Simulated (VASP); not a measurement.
# Y4Sb2O (P1) in VASP: single point with PBE

Aim: the single point of Y4Sb2O with PBE.

Everything below comes from runs of VASP 6.6.1. Logs are shortened: lines on timing, memory, paths and dates and some standing lists are left out, and cuts for length are marked.

### 1 The cell of the first run

The typed cell holds 7 atoms: a = 4.360 Å, b = 4.684 Å, c = 8.504 Å, α = 74.71°, β = 78.37°, γ = 90.53°.

### 2 Single point, PBE

INCAR reads:

```
ALGO = Normal ; EDIFF = 1E-6
ENCUT = 520 ; GGA = PE
GGA_COMPAT = F ; ISIF = 2
ISMEAR = -1 ; LASPH = T
LCHARG = F ; LREAL = F
LWAVE = F ; NBANDS = 39
NELM = 120 ; PREC = Accurate
SIGMA = 0.1
```

KPOINTS reads:

```
k-points
0
Gamma
  4 3 2
```

POSCAR reads:

```
Y4Sb2O
1.0
   -0.0212090000      4.3580740000      0.1238670000
    4.6839590000     -0.0212090000      0.0232920000
    2.2906830000      1.9520290000     -7.9539300000
Y O Sb
4 1 2
Direct
    0.5123911243     -0.0007792141      0.9987659185
    0.9916648949      0.5119753453      0.9924117367
    0.3589735997      0.2959454956      0.3381318600
    0.6342350170      0.6673540253      0.6797817933
    0.4859847100      0.4913151183      1.0031223785
    0.1564132026      0.1205226962      0.7101323055
    0.8694656449      0.8193774833      0.2914933927
```

Potentials or basis: VASP PAW PBE potentials, release 64 (Y_sv, O, Sb).

Command:

```sh
$ cat potpaw_PBE.64/Y_sv/POTCAR potpaw_PBE.64/O/POTCAR potpaw_PBE.64/Sb/POTCAR > POTCAR
$ mpirun -np 1 vasp_std > vasp.out
```

OUTCAR:

```text
EDIFF = 1E-6
   ENCUT = 520
   GGA = PE
   ISIF = 2
   ISMEAR = -1
   LASPH = T
   LREAL = F
   NELM = 120
   PREC = Accurate

 ion  position               nearest neighbor table
   1  0.512  0.999  0.999-   5 2.32   5 2.37   6 3.09   2 3.11   7 3.13   2 3.15   2 3.22   6 3.27
                             7 3.29   2 3.32   4 3.42   3 3.47   4 3.51   3 3.71
   2  0.992  0.512  0.992-   5 2.18   5 2.19   1 3.11   1 3.15   6 3.17   7 3.20   1 3.22   4 3.27
                             1 3.32   6 3.36   4 3.37   7 3.51   3 3.52   3 3.55
   3  0.359  0.296  0.338-   5 2.69   6 2.99   7 3.19   7 3.21   7 3.23   7 3.26   1 3.47   2 3.52
                             2 3.55   1 3.71   4 3.94   4 4.12   4 4.33
   4  0.634  0.667  0.680-   5 2.60   6 3.01   7 3.14   6 3.19   6 3.21   2 3.27   2 3.37   1 3.42
                             6 3.44   1 3.51   3 3.94   3 4.12   3 4.33
   5  0.486  0.491  0.003-   2 2.18   2 2.19   1 2.32   1 2.37   4 2.60   3 2.69
   6  0.156  0.121  0.710-   3 2.99   4 3.01   1 3.09   2 3.17   4 3.19   4 3.21   1 3.27   2 3.36
                             4 3.44
   7  0.869  0.819  0.291-   1 3.13   4 3.14   3 3.19   2 3.20   3 3.21   3 3.23   3 3.26   1 3.29
                             2 3.51

  LATTYP: Found a triclinic cell.
 ALAT       =     4.3598855312
 B/A-ratio  =     1.4744872339
 C/A-ratio  =     2.0118984174
 COS(alpha) =     0.0017319760
 COS(beta)  =     0.2966903392
 COS(gamma) =     0.6849411229

  Lattice vectors:

 A1 = (  -0.0212090000,   4.3580740000,   0.1238670000)
 A2 = (  -4.7051680000,   4.3792830000,   0.1005750000)
 A3 = (   2.3720670000,   2.3848360000,   8.1010890000)

Analysis of symmetry for initial positions (statically):
=====================================================================
 Subroutine PRICEL returns:
 Original cell was already a primitive cell.

 Routine SETGRP: Setting up the symmetry group for a
 triclinic supercell.

 Subroutine GETGRP returns: Found  1 space group operations
 (whereof  1 operations were pure point group operations)
 out of a pool of  2 trial point group operations.

The static configuration has the point symmetry C_1 .

Analysis of symmetry for dynamics (positions and initial velocities):
=====================================================================
 Subroutine PRICEL returns:
 Original cell was already a primitive cell.

 Routine SETGRP: Setting up the symmetry group for a
 triclinic supercell.

 Subroutine GETGRP returns: Found  1 space group operations
 (whereof  1 operations were pure point group operations)
 out of a pool of  2 trial point group operations.

The dynamic configuration has the point symmetry C_1 .

 Subroutine INISYM returns: Found  1 space group operations
 (whereof  1 operations are pure point group operations),
 and found     1 'primitive' translations

----------------------------------------------------------------------------------------

                                     Primitive cell

  volume of cell :     163.7324

  direct lattice vectors                    reciprocal lattice vectors
    -0.021209000  4.358074000  0.123867000     0.000752620  0.227867211  0.056139219
     4.683959000 -0.021209000  0.023292000     0.213186978 -0.000702641  0.061224101
     2.290683000  1.952029000 -7.953930000     0.000636010  0.003546531 -0.124670468

  length of vectors
     4.359885531  4.684064928  8.504272354     0.234682006  0.221805257  0.124722523

  position of ions in fractional coordinates (direct lattice)
     0.512391124  0.999220786  0.998765918
     0.991664895  0.511975345  0.992411737
     0.358973600  0.295945496  0.338131860
     0.634235017  0.667354025  0.679781793
     0.485984710  0.491315118  0.003122379
     0.156413203  0.120522696  0.710132305
     0.869465645  0.819377483  0.291493393

  ion indices of the primitive-cell ions
   primitive index   ion index
                 1           1
                 2           2
                 3           3
                 4           4
                 5           5
                 6           6
                 7           7

----------------------------------------------------------------------------------------

 KPOINTS: k-points

Automatic generation of k-mesh.
 Grid dimensions read from file:
 generate k-points for:    4    3    2

 Generating k-lattice:

  Cartesian coordinates                     Fractional coordinates (reciprocal lattice)
     0.000188155  0.056966803  0.014034805     0.250000000  0.000000000  0.000000000
     0.071062326 -0.000234214  0.020408034     0.000000000  0.333333333  0.000000000
     0.000318005  0.001773266 -0.062335234     0.000000000 -0.000000000  0.500000000

  Length of vectors
     0.058670502  0.073935086  0.062361262

  Shift w.r.t. Gamma in fractional coordinates (k-lattice)
     0.000000000  0.000000000  0.000000000

 Subroutine IBZKPT returns following result:
 ===========================================

 Found     14 irreducible k-points:

 Following reciprocal coordinates:
            Coordinates               Weight
  0.000000  0.000000  0.000000      1.000000
  0.250000 -0.000000 -0.000000      2.000000
  0.500000 -0.000000 -0.000000      1.000000
  0.000000  0.333333 -0.000000      2.000000
  0.250000  0.333333 -0.000000      2.000000
  0.500000  0.333333 -0.000000      2.000000
 -0.250000  0.333333 -0.000000      2.000000
  0.000000  0.000000  0.500000      1.000000
  0.250000 -0.000000  0.500000      2.000000
  0.500000  0.000000  0.500000      1.000000
  0.000000  0.333333  0.500000      2.000000
  0.250000  0.333333  0.500000      2.000000
  0.500000  0.333333  0.500000      2.000000
 -0.250000  0.333333  0.500000      2.000000
   k-points           NKPTS =     14   k-points in BZ     NKDIM =     14   number of bands    NBANDS=     39
   number of dos      NEDOS =    301   number of ions     NIONS =      7
   total plane-waves  NPLWV =  73728
   dimension x,y,z NGX =    32 NGY =   36 NGZ =   64
   dimension x,y,z NGXF=    64 NGYF=   72 NGZF=  128
   ions per type =               4   1   2
   NGX,Y,Z   is equivalent  to a cutoff of  12.20, 12.78, 12.51 a.u.
   NGXF,Y,Z  is equivalent  to a cutoff of  24.40, 25.55, 25.02 a.u.
 SYSTEM =  unknown system
   PREC   = accura    normal or accurate (medium, high low for compatibility)
   ISTART =      0    job   : 0-new  1-cont  2-samecut
   ICHARG =      2    charge: 1-file 2-atom 10-const
   ISPIN  =      1    spin polarized calculation?
   LNONCOLLINEAR =      F non collinear calculations
   LSORBIT =      F    spin-orbit coupling
   LASPH  =      T    aspherical Exc in radial PAW
   ENCUT  =  520.0 eV  38.22 Ry    6.18 a.u.   8.11  8.71 15.81*2*pi/ulx,y,z
   NELM   =    120;   NELMIN=  2; NELMDL= -5     # of ELM steps
   EDIFF  = 0.1E-05   stopping-criterion for ELM
   LREAL  =      F    real-space projection
   EDIFFG = 0.1E-04   stopping-criterion for IOM
   NSW    =      0    number of steps for IOM
   IBRION =     -1    ionic relax: 0-MD 1-quasi-New 2-CG
   NFREE  =      0    steps in history (QN), initial steepest desc. (CG)
   ISIF   =      2    stress and relaxation
   ISYM   =      2    0-nonsym 1-usesym 2-fastsym
   POTIM  = 0.5000    time-step for ionic-motion
   TEBEG  =    0.0;   TEEND  =   0.0 temperature during run
   PSTRESS=    0.0 pullay stress
   NELECT =      60.0000    total number of electrons
   NUPDOWN=      -1.0000    fix difference up-down
   EMIN   =  10.00;   EMAX   =-10.00  energy-range for DOS
   EFERMI =   0.00;   METHOD = LEGACY
   ISMEAR =    -1;   SIGMA  =   0.10  broadening in eV -4-tet -1-fermi 0-gaus
   EFERMI_NEDOS =   21; number of points for ismear=-14 and -15
   IALGO  =     38    algorithm
   IMIX   =      4    mixing-type and parameters
     AMIX     =   0.40;   BMIX     =  1.00
     AMIX_MAG =   1.60;   BMIX_MAG =  1.00
  volume/ion in A,a.u.               =      23.39       157.85
  Fermi-wavevector in a.u.,A,eV,Ry     =   1.171513  2.213838 18.673213  1.372442
  Thomas-Fermi vector in A             =   2.307956
   LORBIT       =      0    0 simple, 1 ext, 2 COOP (PROOUT), +10 PAW based schemes
   GGA     = PE    functional components
   LHFCALC =     F    Hartree Fock is set to
   AEXX    =    0.0000 exact exchange contribution
   IVDW    =     0    specifies the selected vdW correction
   LEPSILON=     F    determine dielectric tensor
   LRPA    =     F    only Hartree local field effects (RPA)
 non-spin polarized calculation
  energy-cutoff  :      520.00
  volume of cell :      163.73
 maximum number of plane-waves:      4440
   NGX = 17   NGY = 17   NGZ = 31

 number of electron      59.9999998 magnetization

 Free energy of the ion-electron system (eV)
  ---------------------------------------------------
  ext. energy  EPLUGINS =         0.00000000
  ---------------------------------------------------
  free energy    TOTEN  =       -48.70541014 eV

  energy without entropy =      -48.53456378  energy(sigma->0) =      -48.61998696

 E-fermi :   6.2016     XC(G=0): -10.3109

 val. band max:        6.1971991194   @ k =   0.2500   0.3333   0.5000
 cond. band min:       6.2377313108   @ k =   0.2500   0.3333  -0.0000
 fundamental gap:      0.0405321914
 Fermi energy:         6.2015874728

 k-point     1 :       0.0000    0.0000    0.0000
  band No.  band energies     occupation
      1     -37.0193      2.00000
      2     -36.8625      2.00000
      3     -36.5201      2.00000
      4     -36.2922      2.00000
      5     -17.1771      2.00000
      6     -17.1181      2.00000
[... 31 lines left out ...]
     38       8.3455      0.00000
     39       8.5012      0.00000

 k-point     2 :       0.2500   -0.0000   -0.0000
  band No.  band energies     occupation
      1     -37.0182      2.00000
      2     -36.8605      2.00000
      3     -36.4980      2.00000
      4     -36.3122      2.00000
      5     -17.5477      2.00000
      6     -17.1126      2.00000
[... 493 lines left out ...]
     38       9.1173      0.00000
     39       9.1934      0.00000

 k-point    14 :      -0.2500    0.3333    0.5000
  band No.  band energies     occupation
      1     -37.0174      2.00000
      2     -36.8592      2.00000
      3     -36.4764      2.00000
      4     -36.3332      2.00000
      5     -17.9724      2.00000
      6     -17.0761      2.00000
[... 31 lines left out ...]
     38       8.7402      0.00000
     39       9.1572      0.00000

------------------------ aborting loop because EDIFF is reached ----------------------------------------

  FORCE on cell =-STRESS in cart. coord.  units (eV):
  Direction    XX          YY          ZZ          XY          YZ          ZX
  --------------------------------------------------------------------------------------
  -------------------------------------------------------------------------------------
  Total        0.8909421      8.3737761      3.9139331     -0.1142327     -1.6996716     -0.7155654
  in kB        8.7181745     81.9402718     38.2991779     -1.1178058    -16.6318693     -7.0020530
  external PRESSURE =      42.9858748 kB  Pullay stress =       0.0000000 kB

 VOLUME and BASIS-vectors are now :
 -----------------------------------------------------------------------------
  energy-cutoff  :      520.00
  volume of cell :      163.73
      direct lattice vectors                 reciprocal lattice vectors
    -0.021209000  4.358074000  0.123867000     0.000752620  0.227867211  0.056139219
     4.683959000 -0.021209000  0.023292000     0.213186978 -0.000702641  0.061224101
     2.290683000  1.952029000 -7.953930000     0.000636010  0.003546531 -0.124670468

 POSITION                                       TOTAL-FORCE (eV/Angst)
 -----------------------------------------------------------------------------------
      6.95730      4.16147     -7.85737        -0.068359     -0.421786     -0.221732
      4.65034      6.24811     -7.75881        -0.523787      0.459692     -0.461576
      2.15314      2.21820     -2.63812         0.149926     -0.063765      0.046938
      4.66957      4.07684     -5.31283        -0.549835      0.490028      1.163353
      2.29814      2.11363      0.04681        -0.021848      0.186331     -0.062888
      2.18789      2.06530     -5.62616         0.666639     -0.820976     -0.463700
      4.48721      4.34082     -2.19173         0.347263      0.170475     -0.000394
 -----------------------------------------------------------------------------------
    total drift:                               -0.000067      0.000593      0.000316

  FREE ENERGIE OF THE ION-ELECTRON SYSTEM (eV)
  ---------------------------------------------------
  free  energy   TOTEN  =       -48.7054101400 eV

  energy  without entropy=      -48.5345637834  energy(sigma->0) =      -48.61998696
```

It took 66 s on 1 thread of Intel Xeon 8481C, shared host; peak memory 0.31 GiB.

What came out:

| Property | Result |
| --- | --- |
| Free energy | -48.7054 eV |
| Pressure | 4.3 GPa |
| Largest force | 1.377 eV/Å |
| Band gap on the k mesh | zero (bands 30 and 31 overlap by 0.83 eV) |

Forces in eV/Å, atoms in the order of the input:
```
Y   -0.068 -0.422 -0.222
Y   -0.524  0.460 -0.462
Y    0.150 -0.064  0.047
Y   -0.550  0.490  1.163
O   -0.022  0.186 -0.063
Sb   0.667 -0.821 -0.464
Sb   0.347  0.170  0.000
```

Caveat: the k points lie up to 0.46 Å⁻¹ apart, too coarse for converged energies and pressures of a metal; spin-orbit coupling is left out, which moves the levels of the heavy elements; forces of over 1 eV/Å act on the atoms, so gaps and moduli don't describe the material at rest.

The gap in the log of VASP goes by the Fermi energy; the results here count the filled bands.